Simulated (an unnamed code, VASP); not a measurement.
Two plane-wave programs on WAu

The input INCAR:

```
SYSTEM = WAu
  PREC = Accurate
  ENCUT = 600
  EDIFF = 1E-7
  ISMEAR = 0
  SIGMA = 0.1
  LREAL = .FALSE.
  LASPH = .TRUE.
  NELM = 60
  ALGO = Normal
  ISIF = 3
  LWAVE = .FALSE.
  LCHARG = .FALSE.
  GGA = PE
  IBRION = 2
  NSW = 90
  EDIFFG = -0.04
```

File KPOINTS:

```
Automatic mesh
0
G
  6 6 6
  0 0 0
```

POSCAR

```
WAu
1.0
    3.2820473976      0.0000000000      0.0000000000
    0.0000000000      3.2820473976      0.0000000000
    0.0000000000      0.0000000000      3.2820473976
W Au
1 1
Direct
    0.0000000000      0.0000000000      0.0000000000
    0.5000000000      0.5000000000      0.5000000000
```

Input for the unnamed code:

```yaml
crystal:
  lattice:
    - [3.2820473976, 0.0, 0.0]
    - [0.0, 3.2820473976, 0.0]
    - [0.0, 0.0, 3.2820473976]
  atoms:
    - { symbol: W, position: [0.0, 0.0, 0.0] }
    - { symbol: Au, position: [0.5, 0.5, 0.5] }
basis:
  ecutwfc: 420
kpoints:
  mp_grid: { grid: [6, 6, 6] }
hamiltonian:
  xc: pbe
scf:
  occupations: { method: gaussian, width: 0.1 }
  lower_state_search: "off"
output:
  forces: true
  stress: true
  eigenvalues: true
relax:
  adjacent_minimum: "off"
  f_tol: 0.04
  max_steps: 70
  cell: { stress_tol: 0.4 }
```

Alike in both runs: task relaxation of cell and atoms; functional PBE; k mesh 6 × 6 × 6; occupations gaussian, width 0.1 eV; no spin polarisation.

|  | VASP | unnamed code |
| --- | --- | --- |
| version | VASP 6.6.1 | unnamed code |
| potentials or method | VASP PAW PBE potentials, release 64 (W_sv, Au) | scalar-relativistic, plane waves, PAW |
| plane-wave cutoff (eV) | 600 | 420 |
| valence electrons in the cell | 25 | 33 |

|  | VASP | unnamed code | unnamed code less VASP |
| --- | --- | --- | --- |
| gap on the k mesh at the Fermi level, each at its own relaxed structure (eV) | none | none | - |
| relaxed volume (Å³/atom) | 16.89 | 16.87 | -0.021 |
| relaxed length of the cell vector where the two differ most in proportion (Å) | 3.233 | 3.232 | -0.0013 |

A gap of «none» marks a metal or a gap that the smearing closes. VASP's potentials hold 25 valence electrons a cell and the unnamed code's 33, so a difference there can come from the potentials and not from the codes.

Neither program's run includes spin-orbit coupling.

Run times:

- unnamed code: 5 s of wall time on 1 thread of an Arm Neoverse V2, started by `dft run input.yaml --threads 1 --pin off --max-ram 2560MiB --backend cpu --events-out ev --progress --plain --runs-dir out`.

Each time is that of a single run on a host shared with other jobs, which can slow it. The unnamed code's time covers its whole relaxation, of 5 steps. The unnamed code was a development build.
